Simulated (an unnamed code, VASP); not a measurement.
**YBe in VASP and in the unnamed code**

Contents of INCAR:

```
SYSTEM = YBe
PREC = Accurate
ENCUT = 600
EDIFF = 1E-7
ISMEAR = 0
SIGMA = 0.1
LREAL = .False.
LASPH = .True.
NELM = 80
ALGO = Fast
ISIF = 3
LWAVE = .False.
LCHARG = .False.
GGA = PE
IBRION = 2
NSW = 100
EDIFFG = -0.01
```

File KPOINTS:

```
regular mesh
0
Gamma
  14 14 6
  0 0 0
```

The input POSCAR:

```
YBe
1.0
    3.1196236990      0.0000000000      0.0000000000
    0.0000000000      3.1196236990      0.0000000000
    0.0000000000      0.0000000000      8.0776896920
Y Be
2 2
Direct
    0.5000000000      0.0000000000      0.6812628730
    0.0000000000      0.5000000000      0.3187371270
    0.5000000000      0.0000000000      0.0603117977
    0.0000000000      0.5000000000      0.9396882023
```

Input for the unnamed code:

```yaml
crystal:
  lattice:
    - [3.119623699, 0.0, 0.0]
    - [0.0, 3.119623699, 0.0]
    - [0.0, 0.0, 8.077689692]
  atoms:
    - { symbol: "Y", position: [0.5, 0.0, 0.681262873] }
    - { symbol: "Y", position: [0.0, 0.5, 0.318737127] }
    - { symbol: Be, position: [0.5, 0.0, 0.0603117977] }
    - { symbol: Be, position: [0.0, 0.5, 0.9396882023] }
basis:
  ecutwfc: 420
kpoints:
  mp_grid: { grid: [14, 14, 6] }
hamiltonian:
  xc: pbe
scf:
  occupations: { method: gaussian, width: 0.1 }
output:
  forces: true
  stress: true
  eigenvalues: true
  write_density: true
  write_potential: true
  elf: true
  volumetric_format: npy
relax:
  adjacent_minimum: "off"
  f_tol: 0.01
  max_steps: 80
  cell: { stress_tol: 0.05 }
```

Alike in both runs: task relaxation of cell and atoms; functional PBE; k mesh 14 × 14 × 6; occupations gaussian, width 0.1 eV; no spin polarisation.

|  | VASP | unnamed code |
| --- | --- | --- |
| version | VASP 6.6.1 | unnamed code |
| potentials or method | VASP PAW PBE potentials, release 64 (Y_sv, Be) | scalar-relativistic, plane waves, PAW |
| plane-wave cutoff (eV) | 600 | 420 |
| valence electrons in the cell | 26 | 26 |

|  | VASP | unnamed code | unnamed code less VASP |
| --- | --- | --- | --- |
| gap on the k mesh at the Fermi level, each at its own relaxed structure (eV) | none | none | - |
| relaxed volume (Å³/atom) | 19.63 | 19.66 | +0.030 |
| relaxed length of the cell vector where the two differ most in proportion (Å) | 7.996 | 8.001 | +0.0046 |

A gap of «none» marks a metal or a gap that the smearing closes.

Cost of the runs:

- unnamed code: 136 s of wall time on 1 thread of an Arm Neoverse N1, started by `dft run input.yaml --threads 1 --pin off --max-ram 2560MiB --backend cpu --events-out ev --progress --plain --runs-dir out`.

Each time is that of a single run on a shared host, so it is rough. The unnamed code's time covers its whole relaxation, of 6 steps. The unnamed code was a development build.
